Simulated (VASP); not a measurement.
# Ta2SN4 (P-42m) in VASP: notebook

Ta2SN4 is run at these levels: PBE; tasks: single point.

Program: VASP 6.6.1. These are calculated values, not measurements. Logs are shortened: lines on timing, memory, paths and dates and some standing lists are left out, and cuts for length are marked.

### 1 The cell of the first run

Symmetry: P-42m, No. 111, tetragonal system. Conventional cell: a = 5.652 Å, b = 5.652 Å, c = 3.250 Å, α = 90.00°, β = 90.00°, γ = 90.00°. Within 2.7 Å of Ta (site symmetry 222) lie 4 N at 2.02 Å. Within 2.5 Å of S (site symmetry -42m) lie 4 N at 1.91 Å. Within 2.5 Å of N (site symmetry m) lie 1 S at 1.91 Å and 2 Ta at 2.02 Å.

The cell was generated, and may not be a known phase.

### 2 Single point, PBE

INCAR

```
SYSTEM = Ta2SN4
  PREC = Accurate
  ENCUT = 600
  EDIFF = 1E-6
  ISMEAR = 0
  SIGMA = 0.15
  LREAL = .FALSE.
  LASPH = .TRUE.
  NELM = 120
  ALGO = Normal
  ISIF = 2
  LWAVE = .FALSE.
  LCHARG = .TRUE.
  GGA = PE
  LELF = .TRUE.
  LVHAR = .TRUE.
  NBANDS = 33
  GGA_COMPAT = .FALSE.
```

KPOINTS

```
Automatic mesh
0
G
  2 2 3
  0 0 0
```

POSCAR

```
Ta2SN4
1.0
    5.6516521489      0.0000000000      0.0000000000
    0.0000000000      5.6516521489      0.0000000000
    0.0000000000      0.0000000000      3.2498445982
Ta S N
2 1 4
Direct
    0.5000000000      0.0000000000      0.0000000000
    0.0000000000      0.5000000000      0.0000000000
    0.0000000000      0.0000000000      0.0000000000
    0.2360744567      0.2360744567      0.0924538829
    0.7639255433      0.2360744567      0.9075461171
    0.2360744567      0.7639255433      0.9075461171
    0.7639255433      0.7639255433      0.0924538829
```

Potentials or basis: VASP PAW PBE potentials, release 64 (Ta_pv, S, N).

The run is started by

```
$ cat potpaw_PBE.64/Ta_pv/POTCAR potpaw_PBE.64/S/POTCAR potpaw_PBE.64/N/POTCAR > POTCAR
$ mpirun -np 1 vasp_std > vasp.out
```

OUTCAR:

```text
SYSTEM = Ta2SN4
   PREC = Accurate
   ENCUT = 600
   EDIFF = 1E-6
   ISMEAR = 0
   LREAL = .FALSE.
   LASPH = .TRUE.
   NELM = 120
   ISIF = 2
   GGA = PE

 ion  position               nearest neighbor table
   1  0.500  0.000  0.000-   4 2.02   5 2.02   6 2.02   7 2.02   3 2.83   3 2.83
   2  0.000  0.500  0.000-   4 2.02   5 2.02   6 2.02   7 2.02   3 2.83   3 2.83
   3  0.000  0.000  0.000-   4 1.91   5 1.91   6 1.91   7 1.91   1 2.83   2 2.83   2 2.83   1 2.83

   4  0.236  0.236  0.092-   3 1.91   2 2.02   1 2.02
   5  0.764  0.236  0.908-   3 1.91   2 2.02   1 2.02
   6  0.236  0.764  0.908-   3 1.91   2 2.02   1 2.02
   7  0.764  0.764  0.092-   3 1.91   2 2.02   1 2.02

  LATTYP: Found a simple tetragonal cell.
 ALAT       =     5.6516521489
 C/A-ratio  =     0.5750255877

  Lattice vectors:

 A1 = (   5.6516521489,   0.0000000000,   0.0000000000)
 A2 = (   0.0000000000,   5.6516521489,   0.0000000000)
 A3 = (   0.0000000000,   0.0000000000,   3.2498445982)

Analysis of symmetry for initial positions (statically):
=====================================================================
 Subroutine PRICEL returns:
 Original cell was already a primitive cell.

 Routine SETGRP: Setting up the symmetry group for a
 simple tetragonal supercell.

 Subroutine GETGRP returns: Found  8 space group operations
 (whereof  8 operations were pure point group operations)
 out of a pool of 16 trial point group operations.

The static configuration has the point symmetry D_2d.

Analysis of symmetry for dynamics (positions and initial velocities):
=====================================================================
 Subroutine PRICEL returns:
 Original cell was already a primitive cell.

 Routine SETGRP: Setting up the symmetry group for a
 simple tetragonal supercell.

 Subroutine GETGRP returns: Found  8 space group operations
 (whereof  8 operations were pure point group operations)
 out of a pool of 16 trial point group operations.

The dynamic configuration has the point symmetry D_2d.

 Subroutine INISYM returns: Found  8 space group operations
 (whereof  8 operations are pure point group operations),
 and found     1 'primitive' translations

----------------------------------------------------------------------------------------

                                     Primitive cell
[... 83 lines left out ...]
   LREAL  =      F    real-space projection
   EDIFFG = 0.1E-04   stopping-criterion for IOM
   NSW    =      0    number of steps for IOM
   IBRION =     -1    ionic relax: 0-MD 1-quasi-New 2-CG
   NFREE  =      0    steps in history (QN), initial steepest desc. (CG)
   ISIF   =      2    stress and relaxation
   ISYM   =      2    0-nonsym 1-usesym 2-fastsym
   POTIM  = 0.5000    time-step for ionic-motion
   TEBEG  =    0.0;   TEEND  =   0.0 temperature during run
   PSTRESS=    0.0 pullay stress
   NELECT =      48.0000    total number of electrons
   NUPDOWN=      -1.0000    fix difference up-down
   EMIN   =  10.00;   EMAX   =-10.00  energy-range for DOS
   EFERMI =   0.00;   METHOD = LEGACY
   ISMEAR =     0;   SIGMA  =   0.15  broadening in eV -4-tet -1-fermi 0-gaus
   EFERMI_NEDOS =   21; number of points for ismear=-14 and -15
   IALGO  =     38    algorithm
   IMIX   =      4    mixing-type and parameters
     AMIX     =   0.40;   BMIX     =  1.00
     AMIX_MAG =   1.60;   BMIX_MAG =  1.00
  volume/ion in A,a.u.               =      14.83       100.07
  Fermi-wavevector in a.u.,A,eV,Ry     =   1.265953  2.392303 21.805185  1.602636
  Thomas-Fermi vector in A             =   2.399179
   LORBIT       =      0    0 simple, 1 ext, 2 COOP (PROOUT), +10 PAW based schemes
   GGA     = PE    functional components
   LHFCALC =     F    Hartree Fock is set to
   AEXX    =    0.0000 exact exchange contribution
   IVDW    =     0    specifies the selected vdW correction
   LEPSILON=     F    determine dielectric tensor
   LRPA    =     F    only Hartree local field effects (RPA)
 non-spin polarized calculation
 Gauss-broadening in eV      SIGMA  =   0.15
  energy-cutoff  :      600.00
  volume of cell :      103.80
 maximum number of plane-waves:      3504
 NGX is ok and might be reduce to    48
   NGX = 23   NGY = 23   NGZ = 13

 number of electron      48.0000002 magnetization

 Free energy of the ion-electron system (eV)
  ---------------------------------------------------
  ext. energy  EPLUGINS =         0.00000000
  ---------------------------------------------------
  free energy    TOTEN  =       -59.04631076 eV

  energy without entropy =      -59.02464924  energy(sigma->0) =      -59.03548000

 E-fermi :   3.8833     XC(G=0): -10.3253

 val. band max:        3.8506652767   @ k =   0.0000   0.0000   0.3333
 cond. band min:       4.3160281604   @ k =   0.5000   0.0000   0.3333
 fundamental gap:      0.4653628836
 Fermi energy:         3.8832987976

 k-point     1 :       0.0000    0.0000    0.0000
  band No.  band energies     occupation
      1     -31.4986      2.00000
      2     -31.4986      2.00000
      3     -31.4010      2.00000
      4     -31.3960      2.00000
      5     -31.3745      2.00000
      6     -31.3745      2.00000
[... 205 lines left out ...]
     32       7.7814      0.00000
     33       9.6912      0.00000

------------------------ aborting loop because EDIFF is reached ----------------------------------------

  FORCE on cell =-STRESS in cart. coord.  units (eV):
  Direction    XX          YY          ZZ          XY          YZ          ZX
  --------------------------------------------------------------------------------------
  -------------------------------------------------------------------------------------
  Total        0.4447120      0.4447120     -0.4032942      0.0000000      0.0000000      0.0000000
  in kB        6.8639790      6.8639790     -6.2247107      0.0000000      0.0000000      0.0000000
  external PRESSURE =       2.5010824 kB  Pullay stress =       0.0000000 kB

 VOLUME and BASIS-vectors are now :
 -----------------------------------------------------------------------------
  energy-cutoff  :      600.00
  volume of cell :      103.80
      direct lattice vectors                 reciprocal lattice vectors
     5.651652149  0.000000000  0.000000000     0.176939411  0.000000000  0.000000000
     0.000000000  5.651652149  0.000000000     0.000000000  0.176939411  0.000000000
     0.000000000  0.000000000  3.249844598     0.000000000  0.000000000  0.307707021

 POSITION                                       TOTAL-FORCE (eV/Angst)
 -----------------------------------------------------------------------------------
      2.82583      0.00000      0.00000        -0.000000      0.000000      0.000000
      0.00000      2.82583      0.00000        -0.000000      0.000000      0.000000
      0.00000      0.00000      0.00000        -0.000000      0.000000      0.000000
      1.33421      1.33421      0.30046        -0.016664     -0.016664     -0.014711
      4.31744      1.33421      2.94938         0.016664     -0.016664      0.014711
      1.33421      4.31744      2.94938        -0.016664      0.016664      0.014711
      4.31744      4.31744      0.30046         0.016664      0.016664     -0.014711
 -----------------------------------------------------------------------------------
    total drift:                               -0.000000     -0.000000     -0.000000

  FREE ENERGIE OF THE ION-ELECTRON SYSTEM (eV)
  ---------------------------------------------------
  free  energy   TOTEN  =       -59.0463107568 eV

  energy  without entropy=      -59.0246492432  energy(sigma->0) =      -59.03548000
```

stdout:

```text
POSCAR found type information on POSCAR TaS N
 POSCAR found :  3 types and       7 ions
 scaLAPACK will be used
 LDA part: xc-table for (Slater+PW92), standard interpolation
 POSCAR, INCAR and KPOINTS ok, starting setup
 FFT: planning ... GRIDC
 FFT: planning ... GRID_SOFT
 FFT: planning ... GRID
 WAVECAR not read
 entering main loop
```

Run time: 38 s. Hardware: 1 thread of Intel Xeon 8481C, shared host; peak memory 0.25 GiB.

What came out:

```yaml
Free_energy: -59.0463 eV
Pressure: 0.3 GPa
Largest_force: 0.028 eV/Å
Band_gap_on_the_k_mesh: zero (bands 24 and 25 overlap by 1.85 eV)
```

Forces in eV/Å, atoms in the order of the input:
```
Ta   0.000  0.000  0.000
Ta   0.000  0.000  0.000
S    0.000  0.000  0.000
N   -0.017 -0.017 -0.015
N    0.017 -0.017  0.015
N   -0.017  0.017  0.015
N    0.017  0.017 -0.015
```

Caveat: the k points lie up to 0.64 Å⁻¹ apart, too coarse for converged energies and pressures of a metal; spin-orbit coupling is left out, which moves the levels of the heavy elements.

### 3 Single point, PBE

This run uses another cell than the first one, of 16.22 Å³/atom.

INCAR

```
PREC     = Accurate       # precision mode
ENCUT    = 600            # plane-wave cutoff, eV
EDIFF    = 1E-6           # SCF threshold, eV
ISMEAR   = 0              # smearing method
SIGMA    = 0.15           # smearing width, eV
LREAL    = F              # projectors in reciprocal space
LASPH    = T              # aspherical terms in the spheres
NELM     = 120            # most SCF steps
ALGO     = Normal         # electronic algorithm
ISIF     = 2              # what is computed and relaxed
LWAVE    = F              # write WAVECAR
LCHARG   = T              # write CHGCAR
GGA      = PE             # functional
LELF     = T              # ELF
LVHAR    = T            
NBANDS   = 33             # bands
GGA_COMPAT= F
```

KPOINTS

```
Automatic mesh
0
Gamma
  3 3 3
```

POSCAR

```
Ta2SN4
1.0
    4.7367336210      0.0000000000      0.0000000000
    0.0000000000      4.7367336210      0.0000000000
    0.0000000000      0.0000000000      5.0602979827
Ta S N
2 1 4
Direct
    0.0000000000      0.5000000000      0.5000000000
    0.5000000000      0.0000000000      0.5000000000
    0.0000000000      0.0000000000      0.0000000000
    0.7568508718      0.7568508718      0.2994128138
    0.2431491282      0.7568508718      0.7005871862
    0.2431491282      0.2431491282      0.2994128138
    0.7568508718      0.2431491282      0.7005871862
```

Potentials or basis: VASP PAW PBE potentials, release 64 (Ta_pv, S, N).

The run is started by

```
$ cat potpaw_PBE.64/Ta_pv/POTCAR potpaw_PBE.64/S/POTCAR potpaw_PBE.64/N/POTCAR > POTCAR
$ mpirun -np 1 vasp_std > vasp.out
```

Wall time 43 s (1 thread of Intel Xeon 8481C, shared host); peak memory 0.25 GiB.

Results (log left out):

```
Free energy            : -60.3642 eV
Pressure               : 0.4 GPa
Largest force          : 0.111 eV/Å
Band gap on the k mesh : zero (bands 24 and 25 overlap by 0.44 eV)
```

Forces in eV/Å, atoms in the order of the input:
```
Ta   0.000  0.000  0.000
Ta   0.000  0.000  0.000
S    0.000  0.000  0.000
N    0.017  0.017 -0.108
N   -0.017  0.017  0.108
N   -0.017 -0.017 -0.108
N    0.017 -0.017  0.108
```

Levels at points of the mesh, in eV from the Fermi level:
```tsv
k point	band 22	band 23	band 24	band 25	band 26	band 27
(0.00, 0.00, 0.00)	-1.20	-1.20	0.02	0.02	2.13	2.29
```

Caveat: the k points lie up to 0.44 Å⁻¹ apart; spin-orbit coupling is left out, which moves the levels of the heavy elements.

The gap in the log of VASP goes by the Fermi energy; the results here count the filled bands.